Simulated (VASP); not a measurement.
# SiO2: single point with PBEsol

Crystal: SiO2.

```
Si O
1.0
    -2.49087    2.49087    3.66771
     2.49087   -2.49087    3.66771
     2.49087    2.49087   -3.66771
Si O
2 4
Direct
  0.00000 0.00000 0.00000
  0.75000 0.25000 0.50000
  0.37500 0.22143 0.34643
  0.97143 0.62500 0.84643
  0.77857 0.12500 0.15357
  0.87500 0.02857 0.65357
```

```
Program             : VASP 6.6.1
Task                : single point
Functional          : PBEsol
Potentials or basis : VASP PAW PBE potentials, release 64 (Si, O)
Cutoff              : 520 eV
k mesh              : 6 × 6 × 6
Occupations         : gaussian, width 0.02 eV
Spin                : no spin polarisation
```

- Pressure: 0.5 GPa
- Largest force: 0.023 eV/Å
- Band gap on the k mesh: 5.82 eV

Forces in eV/Å, atoms in the order of the input:
```
Si   0.000  0.000  0.000
Si   0.000  0.000  0.000
O    0.023  0.000  0.000
O    0.000  0.023  0.000
O    0.000 -0.023  0.000
O   -0.023  0.000  0.000
```

Levels at points of the mesh, in eV from the valence-band top:
| k point | band 12 | band 13 | band 14 | band 15 | band 16 | band 17 | band 18 | band 19 | band 20 | band 21 |
| --- | --- | --- | --- | --- | --- | --- | --- | --- | --- | --- |
| (0.00, 0.00, 0.00) | -1.60 | -1.55 | -0.68 | 0.00 | 0.00 | 5.82 | 8.64 | 10.40 | 10.40 | 10.52 |
| (0.50, 0.00, 0.00) | -1.62 | -1.50 | -0.79 | -0.49 | -0.14 | 8.04 | 8.92 | 9.61 | 10.03 | 10.62 |
| (0.50, 0.50, 0.00) | -2.08 | -0.98 | -0.98 | -0.34 | -0.34 | 9.01 | 9.01 | 10.04 | 10.04 | 10.97 |
| (0.50, 0.50, 0.50) | -2.09 | -1.47 | -1.47 | -0.33 | -0.33 | 8.80 | 8.80 | 10.11 | 10.11 | 11.52 |

Wall time 82 s on 1 thread of Intel(R) Xeon(R) Platinum 8488C (Sapphire Rapids) (shared host), peak memory 0.24 GiB.

Caveat: the PAW data sets were made with another functional, which shifts forces and pressure a little. A k mesh can miss the band edges.
